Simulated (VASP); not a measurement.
Mg3SbP: single point with PBEsol

The system is Mg3SbP.

```xyz
5
Lattice="5.1580 0.0000 0.0000 0.0000 5.1580 0.0000 0.0000 0.0000 5.1580" Properties=species:S:1:pos:R:3 pbc="T T T"
P     0.0000    0.0000    0.0000
Sb    2.5790    2.5790    2.5790
Mg    2.5790    2.5790    0.0000
Mg    2.5790    0.0000    2.5790
Mg    0.0000    2.5790    2.5790
```

- Program: VASP 6.6.1
- Task: single point
- Functional: PBEsol
- Potentials or basis: VASP PAW PBE potentials, release 64 (P, Sb, Mg)
- Cutoff: 600 eV
- k mesh: 4 × 4 × 4
- Occupations: gaussian, width 0.05 eV
- Spin: no spin polarisation

The pressure is 0.1 GPa and the band gap on the k mesh is zero (filled and empty bands touch).

Levels at points of the mesh, in eV from the Fermi level:
| k point | band 4 | band 5 | band 6 | band 7 | band 8 | band 9 | band 10 | band 11 | band 12 | band 13 |
| --- | --- | --- | --- | --- | --- | --- | --- | --- | --- | --- |
| (0.00, 0.00, 0.00) | -3.59 | -3.59 | -0.07 | -0.07 | 0.02 | 0.02 | 0.02 | 0.05 | 4.23 | 4.23 |
| (0.50, 0.00, 0.00) | -3.29 | -3.29 | -2.07 | -0.65 | -0.65 | 0.70 | 2.15 | 2.98 | 3.36 | 3.61 |
| (0.50, 0.50, 0.00) | -4.97 | -3.11 | -0.41 | -0.41 | -0.22 | 0.42 | 0.44 | 2.03 | 2.03 | 5.01 |
| (0.50, 0.50, 0.50) | -4.54 | -4.54 | -2.02 | -2.02 | -2.02 | 3.60 | 3.60 | 3.60 | 4.51 | 4.51 |

Wall time 29 s on 1 thread of Intel Xeon 8481C (shared host), peak memory 0.27 GiB.

Caveat: semilocal functionals underestimate gaps, and a narrow one can read as zero; the PAW data sets were made with another functional, which shifts forces and pressure a little; spin-orbit coupling is left out, which moves the levels of the heavy elements.
